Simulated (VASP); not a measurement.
Here is a VASP 6.6.1 calculation.

File INCAR:

```
ALGO = Fast
EDIFF = 1E-6
ENCUT = 520
GGA = PS
ISIF = 2
ISMEAR = 0
LASPH = T
LCHARG = F
LREAL = F
LWAVE = F
NBANDS = 39
NELM = 80
PREC = Accurate
SIGMA = 0.1
```

File KPOINTS:

```
k-points
0
Gamma
  10 10 10
```

File POSCAR:

```
TiCo2
1.0
    0.0000000000      3.3405762691      3.3405762691
    3.3405762691      0.0000000000      3.3405762691
    3.3405762691      3.3405762691      0.0000000000
Ti Co
2 4
Direct
    0.5000000000      0.5000000000      0.5000000000
    0.7500000000      0.7500000000      0.7500000000
    0.1250000000      0.1250000000      0.1250000000
    0.6250000000      0.1250000000      0.1250000000
    0.1250000000      0.1250000000      0.6250000000
    0.1250000000      0.6250000000      0.1250000000
```

Potentials or basis: VASP PAW PBE potentials, release 64 (Ti_sv, Co).

Launch:

```sh
$ cat potpaw_PBE.64/Ti_sv/POTCAR potpaw_PBE.64/Co/POTCAR > POTCAR
$ mpirun -np 1 vasp_std > vasp.out
```

(1) Predict the pressure.

(2) What does it give for the band gap on the k mesh?

Answers

(1) -12.3 GPa.

(2) zero (bands 30 and 31 overlap by 0.76 eV).

Caveat: the cell stands under tension; the PAW data sets were made with another functional, which shifts forces and pressure a little; the run has no spin polarisation.

Timing: the PBEsol single point behind this (6 atoms in its input) took 12 min on one MPI rank of Intel Xeon 8259CL. The host was shared, so the time is rough.
